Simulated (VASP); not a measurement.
Write the native input for VASP 6.6.1 that does the following.

| Property | Result |
| --- | --- |
| Task | relaxation of cell and atoms |
| Functional | PBE |
| Potentials or basis | VASP PAW PBE potentials, release 64 (Lu, Sc_sv) |
| Cutoff | 600 eV |
| k mesh | 5 × 5 × 5 |
| Occupations | gaussian, width 0.2 eV |
| Spin | no spin polarisation |
| Dipole correction | no |
| Further INCAR settings | ALGO = Normal; EDIFF = 1e-07; IBRION = 2; EDIFFG = -0.08; NSW = 36; ISIF = 3 |

The structure of LuSc lies in POSCAR:

```
LuSc
1.0
    3.6134125600      0.0000000000      0.0000000000
    0.0000000000      3.6134125600      0.0000000000
    0.0000000000      0.0000000000      3.6134125600
Lu Sc
1 1
Direct
    0.0000000000      0.0000000000      0.0000000000
    0.5000000000      0.5000000000      0.5000000000
```

The cell was generated, and may not be a known phase.

One way to write it, as run:

INCAR

```
  ALGO = Normal
  EDIFF = 1E-7
  EDIFFG = -0.08
  ENCUT = 600
  GGA = PE
  GGA_COMPAT = False
  IBRION = 2
  ISIF = 3
  ISMEAR = 0
  LASPH = True
  LCHARG = False
  LREAL = False
  LWAVE = False
  NELM = 120
  NELMIN = 4
  NSW = 36
  PREC = Accurate
  SIGMA = 0.2
```

KPOINTS

```
k-points
0
Gamma
  5 5 5
```

Potentials or basis: VASP PAW PBE potentials, release 64 (Lu, Sc_sv).

Command:

```bash
$ cat potpaw_PBE.64/Lu/POTCAR potpaw_PBE.64/Sc_sv/POTCAR > POTCAR
$ mpirun -np 1 vasp_std > vasp.out
```

Results of the run:

```yaml
Relaxed_volume: 27.03 Å³/atom
Relaxed_cell: a = 3.781 Å, b = 3.781 Å, c = 3.781 Å, α = 90.00°, β = 90.00°, γ = 90.00°
Space_group_after_relaxing_to_0.1_Å: Pm-3m (No. 221)
Energy_gained_by_relaxing: 75.4 meV/atom
Ionic_steps: 3
Pressure_after_relaxing: 0.0 GPa
Band_gap_on_the_k_mesh: zero (bands 18 and 19 overlap by 0.53 eV)
```

Caveat: spin-orbit coupling is left out, which moves the levels of the heavy elements.

Run time: 66 s on 1 thread of Intel Xeon 8481C, on a shared host, peak memory 0.18 GiB.
